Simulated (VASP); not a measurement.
A run of VASP 6.6.1 is set up as follows.

POSCAR

```
PbO
1.0
    3.9804039067      0.0000000000      0.0000000000
    0.0000000000      3.9804039067      0.0000000000
    0.0000000000      0.0000000000      5.1864469250
Pb O
2 2
Direct
    0.0000000000      0.5000000000      0.2290839886
    0.5000000000      0.0000000000      0.7709160114
    0.0000000000      0.0000000000      0.0000000000
    0.5000000000      0.5000000000      0.0000000000
```

INCAR.step1

```
SYSTEM = PbO
PREC = Accurate ; ENCUT = 520
EDIFF = 1E-5 ; ISMEAR = 0
SIGMA = 0.01 ; LREAL = .FALSE.
LASPH = .TRUE. ; NELM = 100
ALGO = Normal ; ISIF = 2
LWAVE = .TRUE. ; LCHARG = .FALSE.
NBANDS = 28 ; GGA = PE
KPAR = 2
```

The input INCAR.step2:

```
SYSTEM = PbO
PREC = Accurate ; ENCUT = 520
EDIFF = 1E-6 ; ISMEAR = 0
SIGMA = 0.01 ; LREAL = .FALSE.
LASPH = .TRUE. ; NELM = 100
ALGO = Normal ; ISIF = 2
LWAVE = .FALSE. ; LCHARG = .FALSE.
GGA = PE ; LHFCALC = .TRUE.
HFSCREEN = 0.2079 ; PRECFOCK = Normal
NBANDS = 28 ; ISTART = 1
KPAR = 2
```

Contents of KPOINTS:

```
Automatic mesh
0
G
  4 4 4
  0 0 0
```

Potentials or basis: VASP PAW PBE potentials, release 64 (Pb_d, O).

Run with:

```bash
$ cat potpaw_PBE.64/Pb_d/POTCAR potpaw_PBE.64/O/POTCAR > POTCAR
$ cp INCAR.step1 INCAR
$ mpirun -np 2 vasp_std > vasp.out
$ cp INCAR.step2 INCAR
$ mpirun -np 2 vasp_std > vasp.out
```

What does it give for the largest force?

0.200 eV/Å.

Estimate the pressure.

0.1 GPa.

What does it give for the band gap on the k mesh?

2.06 eV (least direct gap 3.07 eV).

Forces in eV/Å, atoms in the order of the input:
```
Pb   0.000  0.000 -0.200
Pb   0.000  0.000  0.200
O    0.000  0.000  0.000
O    0.000  0.000  0.000
```

Caveat: the cell differs from its parent crystal (uniaxial z strain +3.7%); the PAW data sets were made with another functional, which shifts forces and pressure a little; spin-orbit coupling is left out, which moves the levels of the heavy elements. A k mesh can miss the band edges.

Cost: the HSE06 single point behind this (4 atoms in its input) took 16 min on 2 MPI ranks of AMD EPYC 9R45 (Zen 5). The host was shared with other jobs, which can slow a run.
